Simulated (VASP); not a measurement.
BiC:

```
Bi C
1.0
     0.00000    2.68994    2.68994
     2.68994    0.00000    2.68994
     2.68994    2.68994    0.00000
Bi C
1 1
Cartesian
  0.0000 0.0000 0.0000
  2.6899 2.6899 2.6899
```

```yaml
Program: VASP 6.6.1
Task: relaxation of cell and atoms
Functional: PBE
Potentials_or_basis: VASP PAW PBE potentials, release 64 (Bi_d, C)
Cutoff: 600 eV
k_mesh: 6 × 6 × 6
Occupations: gaussian, width 0.1 eV
Spin: no spin polarisation
```

At the start: pressure -10.1 GPa; volume 19.46 Å³/atom.

Task: How do energy, volume and symmetry change on relaxing?

Result: Over 3 steps the energy falls by 86.8 meV/atom and the volume is 17.01 Å³/atom (-12.6 %); space group Fm-3m (No. 225, to 0.1 Å) before and after.

The path:
```tsv
step	energy change (eV)	largest force (eV/Å)	pressure (GPa)	volume (Å³)
1	0.0000	0.0000	-10.06	38.93
2	-0.1494	0.0000	5.27	32.44
3	-0.1737	0.0000	-0.05	34.01
```

Final structure:
```
Bi C
1.0
     0.00000    2.57155    2.57155
     2.57155    0.00000    2.57155
     2.57155    2.57155    0.00000
Bi C
1 1
Direct
  0.00000 0.00000 0.00000
  0.50000 0.50000 0.50000
```

Caveat: an odd number of electrons without spin polarisation forces a metal; a magnetic or distorted state may lie lower.

The PBE cell relaxation behind this (2 atoms in its input) took 37 s of wall time on one MPI rank of Intel Xeon 8259CL. The command was `mpirun -np 1 vasp_std > vasp.out`. The host was shared with other jobs, which can slow a run.
